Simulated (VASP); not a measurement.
Here is a VASP 6.6.1 calculation.

File INCAR:

```
SYSTEM = HfH3F
  PREC = Accurate
  ENCUT = 600
  EDIFF = 1E-6
  ISMEAR = 0
  SIGMA = 0.15
  LREAL = .FALSE.
  LASPH = .TRUE.
  NELM = 120
  ALGO = Normal
  ISIF = 2
  LWAVE = .FALSE.
  LCHARG = .FALSE.
  GGA = PE
  NBANDS = 18
  GGA_COMPAT = .FALSE.
```

File KPOINTS:

```
Automatic mesh
0
G
  3 3 3
  0 0 0
```

Contents of POSCAR:

```
HfH3F
1.0
    3.5113922436      0.0000000000      0.0000000000
    0.0000000000      3.5113922436      0.0000000000
    0.0000000000      0.0000000000      3.5113922436
Hf H F
1 3 1
Direct
    0.0000000000      0.0000000000      0.0000000000
    0.5000000000      0.5000000000      0.0000000000
    0.0000000000      0.5000000000      0.5000000000
    0.5000000000      0.0000000000      0.5000000000
    0.5000000000      0.5000000000      0.5000000000
```

Potentials or basis: VASP PAW PBE potentials, release 64 (Hf_pv, H, F).

Command:

```console
$ cat potpaw_PBE.64/Hf_pv/POTCAR potpaw_PBE.64/H/POTCAR potpaw_PBE.64/F/POTCAR > POTCAR
$ mpirun -np 1 vasp_std > vasp.out
```

(1) What does it give for the band gap on the k mesh?

(2) Predict the pressure.

Results:

(1) 0.52 eV (least direct gap 0.60 eV).

(2) -1.0 GPa.

Caveat: the k points lie up to 0.60 Å⁻¹ apart; semilocal functionals underestimate gaps, and a narrow one can read as zero; spin-orbit coupling is left out, which moves the levels of the heavy elements; an odd mesh through Γ misses points on the zone boundary, where band edges can lie.

Run time: the PBE single point behind this (5 atoms in its input) took 12 s of wall time on one MPI rank of Intel Xeon 8481C. The host was shared with other jobs.
